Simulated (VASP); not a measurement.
BN:

```
CELL_PARAMETERS angstrom
2.50804 0.00000 0.00000
-1.24671 2.17623 0.00000
-0.63067 -1.08812 3.02254
ATOMIC_POSITIONS crystal
B 0.97964 0.98350 0.00181
N 0.66851 0.33238 0.98500
```

```yaml
Program: VASP 6.6.1
Task: relaxation of cell and atoms
Functional: PBE
Dispersion: D3(BJ)
Potentials_or_basis: VASP PAW PBE potentials, release 64 (B_h, N_h)
Cutoff: 1330 eV
k_mesh: 12 × 12 × 8
Occupations: fermi-dirac, width 0.02 eV
Spin: no spin polarisation
```

At the start: pressure 1.5 GPa; volume 8.25 Å³/atom.

Q: Where does the relaxation end?

A: Over 39 steps the energy falls by 66.2 meV/atom and the volume is 9.02 Å³/atom (+9.4 %); space group P1 (No. 1, to 0.1 Å) before, Fmm2 (No. 42, to 0.1 Å).

The path:
| step | energy change (eV) | largest force (eV/Å) | pressure (GPa) | volume (Å³) |
| --- | --- | --- | --- | --- |
| 1 | 0.0000 | 2.7253 | 1.52 | 16.50 |
| 2 | 0.7994 | 10.0756 | 20.78 | 16.68 |
| 3 | -0.1013 | 0.5745 | -0.34 | 16.55 |
| 4 | -0.1013 | 0.5716 | -0.35 | 16.55 |
| 5 | -0.1033 | 0.9961 | 4.43 | 16.52 |
| 6 | -0.1126 | 0.4095 | 2.03 | 16.53 |
| 7 | -0.1156 | 0.4379 | 2.29 | 16.71 |
| 8 | -0.1181 | 0.1475 | 2.13 | 16.64 |
| 9 | -0.1211 | 0.2819 | 0.25 | 16.89 |
| 10 | -0.1211 | 0.2689 | 0.31 | 16.88 |
| 11 | -0.1239 | 0.1850 | -0.07 | 17.03 |
| 12 | -0.1264 | 0.2898 | -0.76 | 17.34 |
| 13 | -0.1288 | 0.1895 | -0.25 | 17.45 |
| 14 | -0.1306 | 0.2778 | 0.93 | 17.69 |
| 15 | -0.1306 | 0.2387 | 0.74 | 17.65 |
| 16 | -0.1318 | 0.0929 | 0.72 | 17.77 |
| 17 | -0.1320 | 0.1043 | 0.71 | 17.84 |
| 18 | -0.1323 | 0.0481 | 0.12 | 17.91 |
| 19 | -0.1323 | 0.0489 | 0.12 | 17.91 |
| 20 | -0.1324 | 0.0215 | 0.01 | 17.93 |
| 21 | -0.1324 | 0.0219 | 0.01 | 17.93 |
| 22 | -0.1324 | 0.0126 | 0.03 | 17.93 |
| 23 | -0.1324 | 0.0198 | 0.06 | 17.94 |
| 24 | -0.1324 | 0.0117 | 0.08 | 17.95 |
| 25 | -0.1324 | 0.0128 | 0.09 | 17.95 |
| 26 | -0.1324 | 0.0121 | 0.06 | 17.96 |
| 27 | -0.1324 | 0.0278 | 0.01 | 17.98 |
| 28 | -0.1324 | 0.0244 | 0.01 | 17.98 |
| 29 | -0.1324 | 0.0147 | -0.01 | 18.00 |
| 30 | -0.1325 | 0.0136 | -0.03 | 18.02 |
| 31 | -0.1325 | 0.0159 | -0.03 | 18.02 |
| 32 | -0.1325 | 0.0113 | -0.02 | 18.03 |
| 33 | -0.1325 | 0.0103 | 0.00 | 18.04 |
| 34 | -0.1325 | 0.0110 | 0.01 | 18.04 |
| 35 | -0.1325 | 0.0133 | 0.02 | 18.04 |
| 36 | -0.1325 | 0.0116 | 0.01 | 18.04 |
| 37 | -0.1325 | 0.0060 | 0.02 | 18.04 |
| 38 | -0.1325 | 0.0064 | 0.03 | 18.05 |
| 39 | -0.1325 | 0.0032 | 0.01 | 18.05 |

Final structure:
```cif
data_structure
_symmetry_space_group_name_H-M 'P 1'
_symmetry_Int_Tables_number 1
_cell_length_a 2.5044
_cell_length_b 2.5044
_cell_length_c 3.5490
_cell_angle_alpha 100.114
_cell_angle_beta 100.245
_cell_angle_gamma 119.930
_cell_volume 18.05
loop_
_atom_site_label
_atom_site_type_symbol
_atom_site_fract_x
_atom_site_fract_y
_atom_site_fract_z
_atom_site_occupancy
B1 B 0.99084 0.99118 0.99343 1
N1 N 0.65731 0.32470 0.99338 1
```

Cost: the PBE+D3(BJ) cell relaxation behind this (2 atoms in its input) needed 51 min of wall time on one MPI rank of Intel Xeon Platinum 8488C (Sapphire Rapids). Launch command: `mpirun -np 1 vasp_std > vasp.out`. The host was shared with other jobs, which can slow a run.
